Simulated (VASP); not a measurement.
# Ta3N (P-3m1) in VASP: further runs, part 2 of 3

VASP 6.6.1. The steps go on from the part before.

### 3 Single point, PBEsol

Contents of INCAR:

```
SYSTEM = Ta3N
PREC = Accurate
ENCUT = 520
EDIFF = 1E-7
ISMEAR = 0
SIGMA = 0.15
LREAL = .False.
LASPH = .True.
NELM = 60
ALGO = Normal
ISIF = 2
LWAVE = .False.
LCHARG = .False.
GGA = PS
NBANDS = 27
```

Contents of KPOINTS:

```
Automatic mesh
0
Gamma
  18 18 8
  0 0 0
```

Contents of POSCAR:

```
Ta3N
1.0
    3.0005045962      0.0000000000      0.0000000000
   -1.5002522981      2.5985132045      0.0000000000
    0.0000000000      0.0000000000      7.4499250813
Ta N
3 1
Direct
    0.0000000000      0.0000000000      0.5000000000
    0.3333333333      0.6666666667      0.1725859860
    0.6666666667      0.3333333333      0.8274140140
    0.0000000000      0.0000000000      0.0000000000
```

Potentials or basis: VASP PAW PBE potentials, release 64 (Ta_pv, N).

Started as:

```sh
$ cat potpaw_PBE.64/Ta_pv/POTCAR potpaw_PBE.64/N/POTCAR > POTCAR
$ mpirun -np 1 vasp_std > vasp.out
```

OUTCAR:

```text
SYSTEM = Ta3N
   PREC = Accurate
   ENCUT = 520
   EDIFF = 1E-7
   ISMEAR = 0
   LREAL = .False.
   LASPH = .True.
   NELM = 60
   ISIF = 2
   GGA = PS

 ion  position               nearest neighbor table
   1  0.000  0.000  0.500-   2 2.99   3 2.99   3 2.99   2 2.99   3 2.99   2 2.99
   2  0.333  0.667  0.173-   4 2.16   4 2.16   4 2.16   1 2.99   1 2.99   1 2.99   3 3.10   3 3.10
                             3 3.10
   3  0.667  0.333  0.827-   4 2.16   4 2.16   4 2.16   1 2.99   1 2.99   1 2.99   2 3.10   2 3.10
                             2 3.10
   4  0.000  0.000  0.000-   2 2.16   3 2.16   3 2.16   2 2.16   3 2.16   2 2.16

  LATTYP: Found a hexagonal cell.
 ALAT       =     3.0005045962
 C/A-ratio  =     2.4828907414

  Lattice vectors:

 A1 = (   3.0005045962,   0.0000000000,   0.0000000000)
 A2 = (  -1.5002522981,   2.5985132045,   0.0000000000)
 A3 = (   0.0000000000,   0.0000000000,   7.4499250813)

Analysis of symmetry for initial positions (statically):
=====================================================================
 Subroutine PRICEL returns:
 Original cell was already a primitive cell.

 Routine SETGRP: Setting up the symmetry group for a
 hexagonal supercell.

 Subroutine GETGRP returns: Found 12 space group operations
 (whereof 12 operations were pure point group operations)
 out of a pool of 24 trial point group operations.

The static configuration has the point symmetry D_3d.

Analysis of symmetry for dynamics (positions and initial velocities):
=====================================================================
 Subroutine PRICEL returns:
 Original cell was already a primitive cell.

 Routine SETGRP: Setting up the symmetry group for a
 hexagonal supercell.

 Subroutine GETGRP returns: Found 12 space group operations
 (whereof 12 operations were pure point group operations)
 out of a pool of 24 trial point group operations.

The dynamic configuration has the point symmetry D_3d.

 Subroutine INISYM returns: Found 12 space group operations
 (whereof 12 operations are pure point group operations),
 and found     1 'primitive' translations

----------------------------------------------------------------------------------------

                                     Primitive cell

  volume of cell :      58.0860

  direct lattice vectors                    reciprocal lattice vectors
     3.000504596  0.000000000  0.000000000     0.333277277  0.192417725  0.000000000
    -1.500252298  2.598513205  0.000000000     0.000000000  0.384835451  0.000000000
     0.000000000  0.000000000  7.449925081     0.000000000  0.000000000  0.134229538

  length of vectors
     3.000504596  3.000504596  7.449925081     0.384835451  0.384835451  0.134229538

  position of ions in fractional coordinates (direct lattice)
     0.000000000  0.000000000  0.500000000
     0.333333333  0.666666667  0.172585986
     0.666666667  0.333333333  0.827414014
     0.000000000  0.000000000  0.000000000

  ion indices of the primitive-cell ions
   primitive index   ion index
                 1           1
                 2           2
                 3           3
                 4           4

----------------------------------------------------------------------------------------

 KPOINTS: Automatic mesh

Automatic generation of k-mesh.
 Grid dimensions read from file:
[... 24 lines left out ...]
  0.111111  0.000000  0.000000      6.000000
  0.166667  0.000000  0.000000      6.000000
  0.222222  0.000000  0.000000      6.000000
  0.277778  0.000000  0.000000      6.000000
[... 16 lines left out ...]
  0.333333  0.111111  0.000000     12.000000
  0.388889  0.111111  0.000000     12.000000
 [... further k-points ...]
   k-points           NKPTS =    266   k-points in BZ     NKDIM =    266   number of bands    NBANDS=     27
   number of dos      NEDOS =    301   number of ions     NIONS =      4
   total plane-waves  NPLWV =  32256
   dimension x,y,z NGX =    24 NGY =   24 NGZ =   56
   dimension x,y,z NGXF=    48 NGYF=   48 NGZF=  112
   ions per type =               3   1
   NGX,Y,Z   is equivalent  to a cutoff of  13.30, 13.30, 12.50 a.u.
   NGXF,Y,Z  is equivalent  to a cutoff of  26.59, 26.59, 24.99 a.u.
 SYSTEM =  Ta3N
   PREC   = accura    normal or accurate (medium, high low for compatibility)
   ISTART =      0    job   : 0-new  1-cont  2-samecut
   ICHARG =      2    charge: 1-file 2-atom 10-const
   ISPIN  =      1    spin polarized calculation?
   LNONCOLLINEAR =      F non collinear calculations
   LSORBIT =      F    spin-orbit coupling
   LASPH  =      T    aspherical Exc in radial PAW
   ENCUT  =  520.0 eV  38.22 Ry    6.18 a.u.   5.58  5.58 13.85*2*pi/ulx,y,z
   NELM   =     60;   NELMIN=  2; NELMDL= -5     # of ELM steps
   EDIFF  = 0.1E-06   stopping-criterion for ELM
   LREAL  =      F    real-space projection
   EDIFFG = 0.1E-05   stopping-criterion for IOM
   NSW    =      0    number of steps for IOM
   IBRION =     -1    ionic relax: 0-MD 1-quasi-New 2-CG
   NFREE  =      0    steps in history (QN), initial steepest desc. (CG)
   ISIF   =      2    stress and relaxation
   ISYM   =      2    0-nonsym 1-usesym 2-fastsym
   POTIM  = 0.5000    time-step for ionic-motion
   TEBEG  =    0.0;   TEEND  =   0.0 temperature during run
   PSTRESS=    0.0 pullay stress
   NELECT =      38.0000    total number of electrons
   NUPDOWN=      -1.0000    fix difference up-down
   EMIN   =  10.00;   EMAX   =-10.00  energy-range for DOS
   EFERMI =   0.00;   METHOD = LEGACY
   ISMEAR =     0;   SIGMA  =   0.15  broadening in eV -4-tet -1-fermi 0-gaus
   EFERMI_NEDOS =   21; number of points for ismear=-14 and -15
   IALGO  =     38    algorithm
   IMIX   =      4    mixing-type and parameters
     AMIX     =   0.40;   BMIX     =  1.00
     AMIX_MAG =   1.60;   BMIX_MAG =  1.00
  volume/ion in A,a.u.               =      14.52        98.00
  Fermi-wavevector in a.u.,A,eV,Ry     =   1.421169  2.685620 27.479968  2.019721
  Thomas-Fermi vector in A             =   2.542007
   LORBIT       =      0    0 simple, 1 ext, 2 COOP (PROOUT), +10 PAW based schemes
   GGA     = PS    functional components
   LHFCALC =     F    Hartree Fock is set to
   AEXX    =    0.0000 exact exchange contribution
   IVDW    =     0    specifies the selected vdW correction
   LEPSILON=     F    determine dielectric tensor
   LRPA    =     F    only Hartree local field effects (RPA)
 non-spin polarized calculation
 Gauss-broadening in eV      SIGMA  =   0.15
  energy-cutoff  :      520.00
  volume of cell :       58.09
 maximum number of plane-waves:      1608
 NGX is ok and might be reduce to    24

 number of electron      37.9999995 magnetization

 Free energy of the ion-electron system (eV)
  ---------------------------------------------------
  ext. energy  EPLUGINS =         0.00000000
  ---------------------------------------------------
  free energy    TOTEN  =       -48.43428753 eV

  energy without entropy =      -48.39801628  energy(sigma->0) =      -48.41615190

 E-fermi :   6.7475     XC(G=0): -12.9690

 val. band max:        6.7431846307   @ k =  -0.0556   0.1667   0.3750
 cond. band min:       6.7499719912   @ k =   0.2222   0.1667   0.2500
 fundamental gap:      0.0067873606
 Fermi energy:         6.7475067070

 k-point     1 :       0.0000    0.0000    0.0000
  band No.  band energies     occupation
      1     -28.3821      2.00000
      2     -28.0331      2.00000
      3     -27.6652      2.00000
      4     -27.6652      2.00000
      5     -27.6301      2.00000
      6     -27.6301      2.00000
[... 709 lines left out ...]
     26      11.7380      0.00000
     27      12.1439      0.00000

 [... further k-points ...]

------------------------ aborting loop because EDIFF is reached ----------------------------------------

  FORCE on cell =-STRESS in cart. coord.  units (eV):
  Direction    XX          YY          ZZ          XY          YZ          ZX
  --------------------------------------------------------------------------------------
  -------------------------------------------------------------------------------------
  Total        0.1364180      0.1364180      0.2000172      0.0000000     -0.0000000      0.0000000
  in kB        3.7628007      3.7628007      5.5170473      0.0000000     -0.0000000      0.0000000
  external PRESSURE =       4.3475496 kB  Pullay stress =       0.0000000 kB

 VOLUME and BASIS-vectors are now :
 -----------------------------------------------------------------------------
  energy-cutoff  :      520.00
  volume of cell :       58.09
      direct lattice vectors                 reciprocal lattice vectors
     3.000504596  0.000000000  0.000000000     0.333277277  0.192417725  0.000000000
    -1.500252298  2.598513205  0.000000000     0.000000000  0.384835451  0.000000000
     0.000000000  0.000000000  7.449925081     0.000000000  0.000000000  0.134229538

 POSITION                                       TOTAL-FORCE (eV/Angst)
 -----------------------------------------------------------------------------------
      0.00000      0.00000      3.72496         0.000000      0.000000      0.000000
     -0.00000      1.73234      1.28575         0.000000     -0.000000      0.061190
      1.50025      0.86617      6.16417        -0.000000      0.000000     -0.061190
      0.00000      0.00000      0.00000         0.000000      0.000000      0.000000
 -----------------------------------------------------------------------------------
    total drift:                               -0.000000      0.000000      0.000000

  FREE ENERGIE OF THE ION-ELECTRON SYSTEM (eV)
  ---------------------------------------------------
  free  energy   TOTEN  =       -48.4342875311 eV

  energy  without entropy=      -48.3980162781  energy(sigma->0) =      -48.41615190
```

OSZICAR:

```text
N       E                     dE             d eps       ncg     rms          rms(c)
DAV:   1     0.337089455870E+03    0.33709E+03   -0.21231E+04 14364   0.148E+03
DAV:   2    -0.361703712809E+02   -0.37326E+03   -0.36490E+03 16369   0.429E+02
DAV:   3    -0.519414115290E+02   -0.15771E+02   -0.15466E+02 18528   0.817E+01
DAV:   4    -0.521763528993E+02   -0.23494E+00   -0.23358E+00 17879   0.977E+00
DAV:   5    -0.521792689231E+02   -0.29160E-02   -0.29126E-02 18709   0.983E-01    0.312E+01
DAV:   6    -0.489090502389E+02    0.32702E+01   -0.13919E+01 18485   0.222E+01    0.147E+01
DAV:   7    -0.485135528419E+02    0.39550E+00   -0.20038E+00 17621   0.862E+00    0.608E+00
DAV:   8    -0.484922554855E+02    0.21297E-01   -0.10045E+00 19113   0.494E+00    0.137E+00
DAV:   9    -0.484375957382E+02    0.54660E-01   -0.47143E-01 18441   0.434E+00    0.577E-01
DAV:  10    -0.484346281747E+02    0.29676E-02   -0.27282E-02 18191   0.914E-01    0.198E-01
DAV:  11    -0.484342964114E+02    0.33176E-03   -0.22432E-03 19703   0.320E-01    0.612E-02
DAV:  12    -0.484342897455E+02    0.66660E-05   -0.17364E-04 17975   0.903E-02    0.236E-02
DAV:  13    -0.484342880376E+02    0.17079E-05   -0.18897E-05 19011   0.237E-02    0.813E-03
DAV:  14    -0.484342875844E+02    0.45320E-06   -0.35260E-06 18231   0.926E-03    0.223E-03
DAV:  15    -0.484342875311E+02    0.53305E-07   -0.60560E-07 15840   0.406E-03
   1 F= -.48434288E+02 E0= -.48416152E+02  d E =-.362713E-01
```

stdout:

```text
POSCAR found type information on POSCAR TaN
 POSCAR found :  2 types and       4 ions
 scaLAPACK will be used
 -----------------------------------------------------------------------------
|                                                                             |
|                                                                             |
|     You enforced a specific xc type in the INCAR file but a different       |
|     I HOPE YOU KNOW WHAT YOU ARE DOING!                                     |
|                                                                             |
 -----------------------------------------------------------------------------

 LDA part: xc-table for (Slater+PW92), standard interpolation
 POSCAR, INCAR and KPOINTS ok, starting setup
 FFT: planning ... GRIDC
 FFT: planning ... GRID_SOFT
 FFT: planning ... GRID
 WAVECAR not read
 entering main loop
```

Wall time 2.8 min (1 thread of Intel Xeon 6975P-C (Granite Rapids), shared host); peak memory 0.45 GiB.

What came out:

```yaml
Free_energy: -48.4343 eV
Pressure: 0.4 GPa
Largest_force: 0.061 eV/Å
Band_gap_on_the_k_mesh: zero (bands 19 and 20 overlap by 0.91 eV)
```

Forces on the atoms (eV/Å):
```
Ta   0.000  0.000  0.000
Ta   0.000  0.000  0.061
Ta   0.000  0.000 -0.061
N    0.000  0.000  0.000
```

Stress tensor (GPa, compression positive):
```
0.38 0.00 0.00
0.00 0.38 0.00
0.00 0.00 0.55
```

Levels at points of the mesh, in eV from the Fermi level:
| k point | band 16 | band 17 | band 18 | band 19 | band 20 | band 21 | band 22 | band 23 |
| --- | --- | --- | --- | --- | --- | --- | --- | --- |
| (0.00, 0.00, 0.00) | -1.37 | -0.53 | -0.53 | -0.37 | 0.29 | 0.29 | 1.02 | 1.95 |
| (0.50, 0.00, 0.00) | -3.18 | -1.14 | -0.54 | 0.26 | 0.74 | 0.98 | 3.61 | 4.18 |
| (0.00, 0.00, 0.50) | -1.28 | -1.18 | -0.32 | -0.32 | 0.58 | 0.58 | 1.28 | 1.35 |
| (0.50, 0.00, 0.50) | -2.98 | -1.28 | -1.25 | 0.22 | 1.01 | 1.32 | 2.52 | 4.52 |

Caveat: the PAW data sets were made with another functional, which shifts forces and pressure a little; spin-orbit coupling is left out, which moves the levels of the heavy elements.

(Part 2 of 3 ends here.)
